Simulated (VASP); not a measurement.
KSi3I:

```
CELL_PARAMETERS angstrom
3.98664 0.00000 0.00000
0.00000 3.98664 0.00000
0.00000 0.00000 8.48051
ATOMIC_POSITIONS crystal
K 0.50000 0.50000 0.74007
Si 0.50000 0.00000 0.30338
Si 0.00000 0.50000 0.30338
Si 0.00000 0.00000 0.47458
I 0.00000 0.00000 0.97898
```

The cell was generated, and may not be a known phase.

* Program: VASP 6.6.1
* Task: relaxation of cell and atoms
* Functional: PBE
* Potentials or basis: VASP PAW PBE potentials, release 64 (K_sv, Si, I)
* Cutoff: 600 eV
* k mesh: 10 × 10 × 6
* Occupations: gaussian, width 0.1 eV
* Spin: no spin polarisation

At the start: pressure -0.1 GPa; volume 26.96 Å³/atom.

**Question.** Where does the relaxation end?

**Answer.** Over 20 steps the energy falls by 14.4 meV/atom and the volume is 26.05 Å³/atom (-3.4 %); space group P4mm (No. 99, to 0.1 Å) before and after.

The path:
```
step  energy change (eV)  largest force (eV/Å)  pressure (GPa)  volume (Å³)
   1              0.0000                0.4298           -0.10       134.78
   2             -0.0219                0.2810           -0.27       134.45
   3             -0.0457                0.1948           -0.61       133.47
   4             -0.0561                0.0765            0.09       130.21
   5             -0.0569                0.1486            0.44       128.72
   6             -0.0613                0.1366            0.66       127.63
   7             -0.0616                0.1224            0.75       127.31
   8             -0.0679                0.0740            0.23       128.68
   9             -0.0682                0.1293            0.10       129.06
  10             -0.0691                0.1012            0.05       129.37
  11             -0.0704                0.0361           -0.10       130.33
  12             -0.0709                0.0338            0.00       130.11
  13             -0.0710                0.0558            0.14       129.77
  14             -0.0711                0.0440            0.10       129.86
  15             -0.0714                0.0305            0.08       129.94
  16             -0.0716                0.0176            0.01       130.16
  17             -0.0717                0.0153            0.02       130.12
  18             -0.0717                0.0136            0.00       130.19
  19             -0.0717                0.0110           -0.03       130.32
  20             -0.0718                0.0069            0.00       130.25
```

Final structure:
```cif
data_structure
_symmetry_space_group_name_H-M 'P 1'
_symmetry_Int_Tables_number 1
_cell_length_a 3.7998
_cell_length_b 3.7998
_cell_length_c 9.0215
_cell_angle_alpha 90.000
_cell_angle_beta 90.000
_cell_angle_gamma 90.000
_cell_volume 130.25
loop_
_atom_site_label
_atom_site_type_symbol
_atom_site_fract_x
_atom_site_fract_y
_atom_site_fract_z
_atom_site_occupancy
K1 K 0.50000 0.50000 0.74228 1
Si1 Si 0.50000 0.00000 0.29742 1
Si2 Si 0.00000 0.50000 0.29742 1
Si3 Si 0.00000 0.00000 0.48170 1
I1 I 0.00000 0.00000 0.98158 1
```

Run time: the PBE cell relaxation behind this (5 atoms in its input) needed 26 min of wall time on one MPI rank of Intel Xeon Platinum 8559C (Emerald Rapids). The command was `mpirun -np 1 vasp_std > vasp.out`. The host was shared, so the time is rough.
